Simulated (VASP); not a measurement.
# SiO2 (SiO2 (P3_221)) (P3_221) in VASP: relaxation of the atoms with PBE

Aim: the relaxation of the atoms of SiO2 (SiO2 (P3_221)) with PBE.

All numbers are computed with VASP 6.6.1; they aren't measurements. Logs are shortened: lines on timing, memory, paths and dates and some standing lists are left out, and cuts for length are marked.

## Step 1: The cell of the first run

It takes space group P3_221 (No. 154, trigonal). Conventional cell: a = 5.021 Å, b = 5.021 Å, c = 5.509 Å, α = 90.00°, β = 90.00°, γ = 120.00°. Within 2.2 Å of Si (site symmetry 2) lie 4 O at 1.63 Å. Si (site symmetry 2) has 4 O at 1.63 Å within 2.2 Å. O (site symmetry 1) has 2 Si at 1.63 Å within 2.2 Å. Within 2.2 Å of O (site symmetry 1) lie 2 Si at 1.63 Å. Within 2.2 Å of O (site symmetry 1) lie 2 Si at 1.63 Å.

## Step 2: Relaxation of the atoms, PBE

The input, INCAR:

```
SYSTEM = SiO2
  ALGO = Normal
  EDIFF = 1E-7
  EDIFFG = -0.03
  ENCUT = 520
  GGA = PE
  GGA_COMPAT = .FALSE.
  IBRION = 2
  ISIF = 2
  ISMEAR = -1
  ISYM = 0
  LASPH = .TRUE.
  LCHARG = .FALSE.
  LREAL = .FALSE.
  LWAVE = .FALSE.
  NELM = 120
  NELMIN = 4
  NSW = 100
  PREC = Accurate
  SIGMA = 0.01
```

The input, KPOINTS:

```
k-points
0
G
  2 2 3
  0 0 0
```

The input, POSCAR:

```
SiO2
1.0
   -2.5104095150      4.3481568250      5.5092742100
    5.0208190300      0.0000000000      5.5092742100
    2.5104095133      4.3481568267      0.0000000000
Si O
6 12
Direct
    0.4049040000      0.9284293300      0.0715706700
    0.9049040000      0.4284293300      0.5715706700
    0.0000000000      0.0000000000      0.5235253400
    0.5000000000      0.5000000000      0.0235253400
    0.0950960000      0.5715706700      0.9049040000
    0.5950960000      0.0715706700      0.4049040000
    0.0622038000      0.4766467000      0.6819333900
    0.5622038000      0.9766467000      0.1819333900
    0.0640233200      0.8081605100      0.7773965900
    0.5640233200      0.3081605100      0.2773965900
    0.1820486300      0.0234685400      0.2323942700
    0.6820486300      0.5234685400      0.7323942700
    0.3179513700      0.4765314600      0.9379114400
    0.8179513700      0.9765314600      0.4379114400
    0.4359766800      0.6918394900      0.1495804200
    0.9359766800      0.1918394900      0.6495804200
    0.4377962000      0.0233533000      0.7207838900
    0.9377962000      0.5233533000      0.2207838900
```

Potentials or basis: VASP PAW PBE potentials, release 64 (Si, O).

Command:

```
$ cat potpaw_PBE.64/Si/POTCAR potpaw_PBE.64/O/POTCAR > POTCAR
$ mpirun -np 1 vasp_std > vasp.out
```

OUTCAR:

```text
SYSTEM = SiO2
   EDIFF = 1E-7
   EDIFFG = -0.03
   ENCUT = 520
   GGA = PE
   IBRION = 2
   ISIF = 2
   ISMEAR = -1
   ISYM = 0
   LASPH = .TRUE.
   LREAL = .FALSE.
   NELM = 120
   NELMIN = 4
   NSW = 100
   PREC = Accurate

 ion  position               nearest neighbor table
   1  0.405  0.928  0.072-  11 1.63  17 1.63  15 1.63   8 1.63   4 3.12   3 3.12   6 3.12   6 3.12

   2  0.905  0.428  0.572-  12 1.63  18 1.63  16 1.63   7 1.63   3 3.12   4 3.12   5 3.12   5 3.12

   3  0.000  0.000  0.524-   9 1.63  16 1.63  14 1.63  11 1.63   5 3.12   2 3.12   6 3.12   1 3.12

   4  0.500  0.500  0.024-  10 1.63  15 1.63  13 1.63  12 1.63   6 3.12   1 3.12   5 3.12   2 3.12

   5  0.095  0.572  0.905-  13 1.63   7 1.63   9 1.63  18 1.63   3 3.12   4 3.12   2 3.12   2 3.12

   6  0.595  0.072  0.405-  14 1.63   8 1.63  10 1.63  17 1.63   4 3.12   3 3.12   1 3.12   1 3.12

   7  0.062  0.477  0.682-   5 1.63   2 1.63
   8  0.562  0.977  0.182-   6 1.63   1 1.63
   9  0.064  0.808  0.777-   3 1.63   5 1.63
  10  0.564  0.308  0.277-   4 1.63   6 1.63
  11  0.182  0.023  0.232-   1 1.63   3 1.63
  12  0.682  0.523  0.732-   2 1.63   4 1.63
  13  0.318  0.477  0.938-   5 1.63   4 1.63
  14  0.818  0.977  0.438-   6 1.63   3 1.63
  15  0.436  0.692  0.150-   4 1.63   1 1.63
  16  0.936  0.192  0.650-   3 1.63   2 1.63
  17  0.438  0.023  0.721-   1 1.63   6 1.63
  18  0.938  0.523  0.221-   2 1.63   5 1.63

IMPORTANT INFORMATION: All symmetrisations will be switched off!
NOSYMM: (Re-)initialisation of all symmetry stuff for point group C_1.

----------------------------------------------------------------------------------------

                                     Primitive cell

  volume of cell :     240.5493

  direct lattice vectors                    reciprocal lattice vectors
    -2.510409515  4.348156825  5.509274210    -0.099585346  0.057495626  0.090756056
     5.020819030  0.000000000  5.509274210     0.099585346 -0.057495626  0.090756056
     2.510409513  4.348156827  0.000000000     0.099585346  0.172486879 -0.090756056

  length of vectors
     7.453906763  7.453906764  5.020819028     0.146491126  0.146491126  0.218873539

  position of ions in fractional coordinates (direct lattice)
     0.404904000  0.928429330  0.071570670
     0.904904000  0.428429330  0.571570670
     1.000000000  0.000000000  0.523525340
     0.500000000  0.500000000  0.023525340
     0.095096000  0.571570670  0.904904000
     0.595096000  0.071570670  0.404904000
[... 10 lines left out ...]
     0.437796200  0.023353300  0.720783890
     0.937796200  0.523353300  0.220783890

  ion indices of the primitive-cell ions
   primitive index   ion index
                 1           1
                 2           2
                 3           3
                 4           4
                 5           5
                 6           6
[... 10 lines left out ...]
                17          17
                18          18

----------------------------------------------------------------------------------------

 KPOINTS: k-points

Automatic generation of k-mesh.
 Grid dimensions read from file:
 generate k-points for:    2    2    3

 Generating k-lattice:

  Cartesian coordinates                     Fractional coordinates (reciprocal lattice)
    -0.049792673  0.028747813  0.045378028     0.500000000  0.000000000 -0.000000000
     0.049792673 -0.028747813  0.045378028     0.000000000  0.500000000  0.000000000
     0.033195115  0.057495626 -0.030252019    -0.000000000  0.000000000  0.333333333

  Length of vectors
     0.073245563  0.073245563  0.072957846

  Shift w.r.t. Gamma in fractional coordinates (k-lattice)
     0.000000000  0.000000000  0.000000000

 -----------------------------------------------------------------------------
|                                                                             |
|           W    W    AA    RRRRR   N    N  II  N    N   GGGG   !!!           |
|           W    W   A  A   R    R  NN   N  II  NN   N  G    G  !!!           |
|           W    W  A    A  R    R  N N  N  II  N N  N  G       !!!           |
|           W WW W  AAAAAA  RRRRR   N  N N  II  N  N N  G  GGG   !            |
|           WW  WW  A    A  R   R   N   NN  II  N   NN  G    G                |
|           W    W  A    A  R    R  N    N  II  N    N   GGGG   !!!           |
|                                                                             |
|     Your reciprocal lattice and k-lattice belong to different lattice       |
|     classes:                                                                |
|                                                                             |
|        The reciprocal lattice is face-centered orthorhombic,                |
|        whereas your k-lattice is base-centered monoclinic.                  |
|                                                                             |
|     Results are often still useful ...                                      |
|                                                                             |
 -----------------------------------------------------------------------------

 WARNING: IBZKPT: internal override: KBLOWUP is changed to .FALSE.
      ... skipping the blow-up phase ...

 Subroutine IBZKPT returns following result:
 ===========================================

 Found      8 irreducible k-points:

 Following reciprocal coordinates:
            Coordinates               Weight
  0.000000  0.000000  0.000000      1.000000
  0.500000  0.000000  0.000000      1.000000
  0.000000  0.500000 -0.000000      1.000000
  0.500000  0.500000  0.000000      1.000000
  0.000000 -0.000000  0.333333      2.000000
  0.500000 -0.000000  0.333333      2.000000
  0.000000  0.500000  0.333333      2.000000
  0.500000  0.500000  0.333333      2.000000
   k-points           NKPTS =      8   k-points in BZ     NKDIM =      8   number of bands    NBANDS=     58
   number of dos      NEDOS =    301   number of ions     NIONS =     18
   total plane-waves  NPLWV = 125440
   dimension x,y,z NGX =    56 NGY =   56 NGZ =   40
   dimension x,y,z NGXF=   112 NGYF=  112 NGZF=   80
   ions per type =               6  12
   NGX,Y,Z   is equivalent  to a cutoff of  12.49, 12.49, 13.24 a.u.
   NGXF,Y,Z  is equivalent  to a cutoff of  24.98, 24.98, 26.49 a.u.
 SYSTEM =  SiO2
   PREC   = accura    normal or accurate (medium, high low for compatibility)
   ISTART =      0    job   : 0-new  1-cont  2-samecut
   ICHARG =      2    charge: 1-file 2-atom 10-const
   ISPIN  =      1    spin polarized calculation?
   LNONCOLLINEAR =      F non collinear calculations
   LSORBIT =      F    spin-orbit coupling
   LASPH  =      T    aspherical Exc in radial PAW
   ENCUT  =  520.0 eV  38.22 Ry    6.18 a.u.  13.86 13.86  9.34*2*pi/ulx,y,z
   NELM   =    120;   NELMIN=  4; NELMDL= -5     # of ELM steps
   EDIFF  = 0.1E-06   stopping-criterion for ELM
   LREAL  =      F    real-space projection
   EDIFFG = -.3E-01   stopping-criterion for IOM
   NSW    =    100    number of steps for IOM
   IBRION =      2    ionic relax: 0-MD 1-quasi-New 2-CG
   NFREE  =      1    steps in history (QN), initial steepest desc. (CG)
   ISIF   =      2    stress and relaxation
   ISYM   =      0    0-nonsym 1-usesym 2-fastsym
   POTIM  = 0.5000    time-step for ionic-motion
   TEBEG  =    0.0;   TEEND  =   0.0 temperature during run
   PSTRESS=    0.0 pullay stress
   NELECT =      96.0000    total number of electrons
   NUPDOWN=      -1.0000    fix difference up-down
   EMIN   =  10.00;   EMAX   =-10.00  energy-range for DOS
   EFERMI =   0.00;   METHOD = LEGACY
   ISMEAR =    -1;   SIGMA  =   0.01  broadening in eV -4-tet -1-fermi 0-gaus
   EFERMI_NEDOS =   21; number of points for ismear=-14 and -15
   IALGO  =     38    algorithm
   IMIX   =      4    mixing-type and parameters
     AMIX     =   0.40;   BMIX     =  1.00
     AMIX_MAG =   1.60;   BMIX_MAG =  1.00
  volume/ion in A,a.u.               =      13.36        90.18
  Fermi-wavevector in a.u.,A,eV,Ry     =   1.205306  2.277697 19.766023  1.452762
  Thomas-Fermi vector in A             =   2.341006
   LORBIT       =      0    0 simple, 1 ext, 2 COOP (PROOUT), +10 PAW based schemes
   GGA     = PE    functional components
   LHFCALC =     F    Hartree Fock is set to
   AEXX    =    0.0000 exact exchange contribution
   IVDW    =     0    specifies the selected vdW correction
   LEPSILON=     F    determine dielectric tensor
   LRPA    =     F    only Hartree local field effects (RPA)
 conjugate gradient relaxation of ions
 non-spin polarized calculation
  energy-cutoff  :      520.00
  volume of cell :      240.55
 maximum number of plane-waves:      6526
 NGX is ok and might be reduce to    56
   NGX = 27   NGY = 27   NGZ = 19

 number of electron      96.0000013 magnetization

 Free energy of the ion-electron system (eV)
  ---------------------------------------------------
  ext. energy  EPLUGINS =         0.00000000
  ---------------------------------------------------
  free energy    TOTEN  =      -142.29020007 eV

  energy without entropy =     -142.29020007  energy(sigma->0) =     -142.29020007

 E-fermi :   0.8464     XC(G=0):  -8.8985

 val. band max:        0.6187242143   @ k =   0.5000   0.5000   0.0000
 cond. band min:       6.3120567491   @ k =   0.0000   0.0000   0.0000
 fundamental gap:      5.6933325348
 Fermi energy:         0.8464411958

 k-point     1 :       0.0000    0.0000    0.0000
  band No.  band energies     occupation
      1     -18.6090      2.00000
      2     -18.1040      2.00000
      3     -17.6840      2.00000
      4     -17.2317      2.00000
      5     -17.1695      2.00000
      6     -17.1695      2.00000
[... 50 lines left out ...]
     57      10.2026      0.00000
     58      10.5927      0.00000

 k-point     2 :       0.5000    0.0000    0.0000
  band No.  band energies     occupation
      1     -18.3483      2.00000
      2     -18.3483      2.00000
      3     -17.6847      2.00000
      4     -17.6847      2.00000
      5     -16.9295      2.00000
      6     -16.9295      2.00000
[... 50 lines left out ...]
     57      10.5973      0.00000
     58      10.6009      0.00000

 k-point     3 :       0.0000    0.5000   -0.0000
  band No.  band energies     occupation
      1     -18.3498      2.00000
      2     -18.3498      2.00000
      3     -17.6779      2.00000
      4     -17.6779      2.00000
      5     -16.9452      2.00000
      6     -16.9452      2.00000
[... 50 lines left out ...]
     57      10.5733      0.00000
     58      10.5752      0.00000

 k-point     4 :       0.5000    0.5000    0.0000
  band No.  band energies     occupation
      1     -18.1739      2.00000
      2     -18.1739      2.00000
      3     -18.1562      2.00000
      4     -17.7083      2.00000
      5     -17.1336      2.00000
      6     -16.6024      2.00000
[... 50 lines left out ...]
     57      10.1896      0.00000
     58      10.7433      0.00000

 k-point     5 :       0.0000   -0.0000    0.3333
  band No.  band energies     occupation
      1     -18.3526      2.00000
      2     -18.0682      2.00000
      3     -17.6379      2.00000
      4     -17.5681      2.00000
      5     -17.3082      2.00000
      6     -17.0568      2.00000
[... 50 lines left out ...]
     57      10.5456      0.00000
     58      10.6149      0.00000

 k-point     6 :       0.5000   -0.0000    0.3333
  band No.  band energies     occupation
      1     -18.2514      2.00000
      2     -18.1279      2.00000
      3     -17.7794      2.00000
      4     -17.5994      2.00000
      5     -17.1441      2.00000
      6     -17.0986      2.00000
[... 50 lines left out ...]
     57      10.5091      0.00000
     58      10.6371      0.00000

 k-point     7 :       0.0000    0.5000    0.3333
  band No.  band energies     occupation
      1     -18.2503      2.00000
      2     -18.1253      2.00000
      3     -17.7855      2.00000
      4     -17.6058      2.00000
      5     -17.1349      2.00000
      6     -17.0912      2.00000
[... 50 lines left out ...]
     57      10.5979      0.00000
     58      10.7193      0.00000

 k-point     8 :       0.5000    0.5000    0.3333
  band No.  band energies     occupation
      1     -18.2415      2.00000
      2     -18.0174      2.00000
      3     -17.7988      2.00000
      4     -17.7924      2.00000
      5     -17.2016      2.00000
      6     -16.9439      2.00000
[... 50 lines left out ...]
     57      10.6157      0.00000
     58      10.7891      0.00000

------------------------ aborting loop because EDIFF is reached ----------------------------------------

  FORCE on cell =-STRESS in cart. coord.  units (eV):
  Direction    XX          YY          ZZ          XY          YZ          ZX
  --------------------------------------------------------------------------------------
  -------------------------------------------------------------------------------------
  Total        0.0441487      0.0428073      0.1017045     -0.0008398     -0.0008709      0.0006252
  in kB        0.2940522      0.2851177      0.6774025     -0.0055937     -0.0058009      0.0041641
  external PRESSURE =       0.4188575 kB  Pullay stress =       0.0000000 kB

 VOLUME and BASIS-vectors are now :
 -----------------------------------------------------------------------------
  energy-cutoff  :      520.00
  volume of cell :      240.55
      direct lattice vectors                 reciprocal lattice vectors
    -2.510409515  4.348156825  5.509274210    -0.099585346  0.057495626  0.090756056
     5.020819030  0.000000000  5.509274210     0.099585346 -0.057495626  0.090756056
     2.510409513  4.348156827  0.000000000     0.099585346  0.172486879 -0.090756056

 POSITION                                       TOTAL-FORCE (eV/Angst)
 -----------------------------------------------------------------------------------
      3.82467      2.07179      7.34570         0.006188     -0.010675     -0.000013
      1.31426      6.41994      7.34570         0.006179     -0.010681     -0.000014
      1.31426      2.27637      0.00000         0.006278      0.010645      0.000017
      1.31426      2.27637      5.50927         0.006268      0.010657      0.000003
      4.90270      4.34816      3.67285        -0.012653      0.000001      0.000026
     -0.11812      4.34816      3.67285        -0.012646     -0.000008      0.000041
[... 10 lines left out ...]
      0.82767      5.03769      2.54060        -0.009957      0.008895      0.004994
      0.82767      5.03769      8.04987        -0.009940      0.008897      0.004985
 -----------------------------------------------------------------------------------
    total drift:                               -0.000061     -0.000803      0.000111

  FREE ENERGIE OF THE ION-ELECTRON SYSTEM (eV)
  ---------------------------------------------------
  free  energy   TOTEN  =      -142.2902000738 eV

  energy  without entropy=     -142.2902000738  energy(sigma->0) =     -142.29020007

 reached required accuracy - stopping structural energy minimisation
```

Wall time 4 min (1 thread of Intel Xeon 8259CL, shared host); peak memory 0.38 GiB.

Results:

```yaml
Free_energy: -142.2902 eV
Pressure_after_relaxing: 0.0 GPa
Largest_force_after_relaxing: 0.015 eV/Å
Band_gap_on_the_k_mesh: 5.69 eV
```

Forces in eV/Å, atoms in the order of the input:
```
Si   0.006 -0.011  0.000
Si   0.006 -0.011  0.000
Si   0.006  0.011  0.000
Si   0.006  0.011  0.000
Si  -0.013  0.000  0.000
Si  -0.013  0.000  0.000
O    0.013 -0.004 -0.005
O    0.013 -0.004 -0.005
O   -0.010 -0.008 -0.005
O   -0.010 -0.008 -0.005
O   -0.003  0.013 -0.005
O   -0.003  0.013 -0.005
O    0.013  0.004  0.005
O    0.013  0.004  0.005
O   -0.002 -0.013  0.005
O   -0.002 -0.013  0.005
O   -0.010  0.009  0.005
O   -0.010  0.009  0.005
```

Final structure:
```yaml
crystal:
  lattice:
    - [-2.51041, 4.34816, 5.50927]
    - [5.02082, 0.00000, 5.50927]
    - [2.51041, 4.34816, 0.00000]
  atoms:
    - { symbol: Si, position: [0.40490, 0.92843, 0.07157] }
    - { symbol: Si, position: [0.90490, 0.42843, 0.57157] }
    - { symbol: Si, position: [0.00000, 0.00000, 0.52353] }
    - { symbol: Si, position: [0.50000, 0.50000, 0.02353] }
    - { symbol: Si, position: [0.09510, 0.57157, 0.90490] }
    - { symbol: Si, position: [0.59510, 0.07157, 0.40490] }
    - { symbol: O, position: [0.06220, 0.47665, 0.68193] }
    - { symbol: O, position: [0.56220, 0.97665, 0.18193] }
    - { symbol: O, position: [0.06402, 0.80816, 0.77740] }
    - { symbol: O, position: [0.56402, 0.30816, 0.27740] }
    - { symbol: O, position: [0.18205, 0.02347, 0.23239] }
    - { symbol: O, position: [0.68205, 0.52347, 0.73239] }
    - { symbol: O, position: [0.31795, 0.47653, 0.93791] }
    - { symbol: O, position: [0.81795, 0.97653, 0.43791] }
    - { symbol: O, position: [0.43598, 0.69184, 0.14958] }
    - { symbol: O, position: [0.93598, 0.19184, 0.64958] }
    - { symbol: O, position: [0.43780, 0.02335, 0.72078] }
    - { symbol: O, position: [0.93780, 0.52335, 0.22078] }
```

Levels at points of the mesh, in eV from the valence-band top:
| k point | band 46 | band 47 | band 48 | band 49 | band 50 | band 51 |
| --- | --- | --- | --- | --- | --- | --- |
| (0.00, 0.00, 0.00) | -0.32 | -0.32 | -0.19 | 5.69 | 8.40 | 8.96 |
| (0.50, 0.00, 0.00) | -0.32 | -0.07 | -0.07 | 6.99 | 6.99 | 8.83 |
| (0.00, 0.50, 0.00) | -0.38 | -0.01 | -0.01 | 6.96 | 6.96 | 8.95 |
| (0.50, 0.50, 0.00) | -0.11 | -0.11 | 0.00 | 7.59 | 7.59 | 7.85 |

Caveat: the k points lie up to 0.46 Å⁻¹ apart; the relaxation stopped at its first step, so nothing moved. As with any semilocal functional, this PBE gap is likely too small.
